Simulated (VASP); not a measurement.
BeTe:

```xyz
2
Lattice="0.0000 2.7700 2.7700 2.7700 0.0000 2.7700 2.7700 2.7700 0.0000" Properties=species:S:1:pos:R:3 pbc="T T T"
Be    0.0000    0.0000    0.0000
Te    1.3850    1.3850    1.3850
```

| Quantity | Value |
| --- | --- |
| Program | VASP 6.6.1 |
| Task | relaxation of volume and atoms at fixed shape |
| Functional | PBEsol |
| Potentials or basis | VASP PAW PBE potentials, release 64 (Be, Te) |
| Cutoff | 600 eV |
| k mesh | 6 × 6 × 6 |
| Occupations | fermi-dirac, width 0.02 eV |
| Spin | no spin polarisation |

At the start: pressure 2.6 GPa; volume 21.25 Å³/atom.

Problem. How do energy, volume and symmetry change on relaxing?

Solution. Over 3 steps the energy falls by 6.7 meV/atom and the volume is 22.11 Å³/atom (+4.0 %); space group F-43m (No. 216, to 0.1 Å) before and after.

Step by step:
```tsv
step	energy change (eV)	largest force (eV/Å)	pressure (GPa)	volume (Å³)
1	0.0000	0.0000	2.59	42.51
2	-0.0126	0.0000	-0.56	44.65
3	-0.0134	0.0000	0.00	44.22
```

Final structure:
```
CELL_PARAMETERS angstrom
0.00000 2.80680 2.80680
2.80680 0.00000 2.80680
2.80680 2.80680 0.00000
ATOMIC_POSITIONS crystal
Be 0.00000 0.00000 0.00000
Te 0.25000 0.25000 0.25000
```

Caveat: the PAW data sets were made with another functional, which shifts forces and pressure a little.

Cost: the PBEsol cell relaxation behind this (2 atoms in its input) took 20 s of wall time on one MPI rank of AMD EPYC 7R13 (Zen 3). Launch command: `mpirun -np 1 vasp_std > vasp.out`. The host was shared, so the time is rough.
